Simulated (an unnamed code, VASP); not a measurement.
## Two plane-wave programs on CeHf3O8

Contents of INCAR:

```
  PREC = Accurate
  ENCUT = 600
  EDIFF = 1E-7
  ISMEAR = 0
  SIGMA = 0.02
  LREAL = F
  LASPH = T
  NELM = 100
  ALGO = Normal
  ISIF = 3
  LWAVE = F
  LCHARG = F
  GGA = PE
  IBRION = 2
  NSW = 100
  EDIFFG = -0.01
```

The input KPOINTS:

```
regular mesh
0
Gamma
  6 6 6
```

POSCAR

```
CeHf3O8
1.0
    5.1898254293      0.0000000000      0.0000000000
    0.0000000000      5.1898254293      0.0000000000
    0.0000000000      0.0000000000      5.1898254293
Ce Hf O
1 3 8
Direct
    0.5000000000      0.5000000000      0.5000000000
    0.5000000000      0.0000000000      0.0000000000
    0.0000000000      0.0000000000      0.5000000000
    0.0000000000      0.5000000000      0.0000000000
    0.7570827567      0.2429172433      0.2429172433
    0.2429172433      0.2429172433      0.7570827567
    0.7570827567      0.7570827567      0.7570827567
    0.2429172433      0.7570827567      0.2429172433
    0.2429172433      0.7570827567      0.7570827567
    0.7570827567      0.7570827567      0.2429172433
    0.2429172433      0.2429172433      0.2429172433
    0.7570827567      0.2429172433      0.7570827567
```

Input for the unnamed code:

```yaml
crystal:
  lattice:
    - [5.1898254293, 0.0, 0.0]
    - [0.0, 5.1898254293, 0.0]
    - [0.0, 0.0, 5.1898254293]
  atoms:
    - { symbol: Ce, position: [0.5, 0.5, 0.5] }
    - { symbol: Hf, position: [0.5, 0.0, 0.0] }
    - { symbol: Hf, position: [0.0, 0.0, 0.5] }
    - { symbol: Hf, position: [0.0, 0.5, 0.0] }
    - { symbol: O, position: [0.7570827567, 0.2429172433, 0.2429172433] }
    - { symbol: O, position: [0.2429172433, 0.2429172433, 0.7570827567] }
    - { symbol: O, position: [0.7570827567, 0.7570827567, 0.7570827567] }
    - { symbol: O, position: [0.2429172433, 0.7570827567, 0.2429172433] }
    - { symbol: O, position: [0.2429172433, 0.7570827567, 0.7570827567] }
    - { symbol: O, position: [0.7570827567, 0.7570827567, 0.2429172433] }
    - { symbol: O, position: [0.2429172433, 0.2429172433, 0.2429172433] }
    - { symbol: O, position: [0.7570827567, 0.2429172433, 0.7570827567] }
basis:
  ecutwfc: 420
kpoints:
  mp_grid: { grid: [6, 6, 6] }
hamiltonian:
  xc: pbe
scf:
  occupations: { method: gaussian, width: 0.02 }
output:
  forces: true
  stress: true
  eigenvalues: true
  write_density: true
  write_potential: true
  elf: true
  volumetric_format: npy
relax:
  adjacent_minimum: "off"
  f_tol: 0.01
  max_steps: 80
  cell: { stress_tol: 0.05 }
```

Alike in both runs: task relaxation of cell and atoms; functional PBE; k mesh 6 × 6 × 6; occupations gaussian, width 0.02 eV; no spin polarisation.

|  | VASP | unnamed code |
| --- | --- | --- |
| version | VASP 6.6.1 | unnamed code |
| potentials or method | VASP PAW PBE potentials, release 64 (Ce, Hf_pv, O) | scalar-relativistic, plane waves, PAW |
| plane-wave cutoff (eV) | 600 | 420 |
| valence electrons in the cell | 90 | 138 |

The unnamed code gave:

* gap on the k mesh at the Fermi level, each at its own relaxed structure (eV): 2.03
* relaxed volume (Å³/atom): 11.65
* relaxed length of the cell vector where the two differ most in proportion (Å): 5.189

Question: Estimate VASP's values.

Answer: gap on the k mesh at the Fermi level, each at its own relaxed structure (eV): 2.05; relaxed volume (Å³/atom): 11.51; relaxed length of the cell vector where the two differ most in proportion (Å): 5.169.

VASP's potentials hold 90 valence electrons a cell and the unnamed code's 138, so a difference there can come from the potentials and not from the codes.

Neither program's run includes spin-orbit coupling.

Time and hardware:

|  | unnamed code | VASP |
| --- | --- | --- |
| wall time | 77 s | not given |
| run on | 1 thread | 1 core |
| processor | Intel Xeon at 2.7 GHz | Intel Xeon 6975P-C (Granite Rapids) |
| launch command | `dft run input.yaml --threads 1 --pin off --max-ram 2560MiB --backend cpu --events-out ev --progress --plain --runs-dir out` | `mpirun -np 1 vasp_std > vasp.out` |

Each run was timed once on a shared host, so it is rough. The unnamed code's time covers its whole relaxation, of 3 steps. The unnamed code was a development build. These times show the scale of the cost.
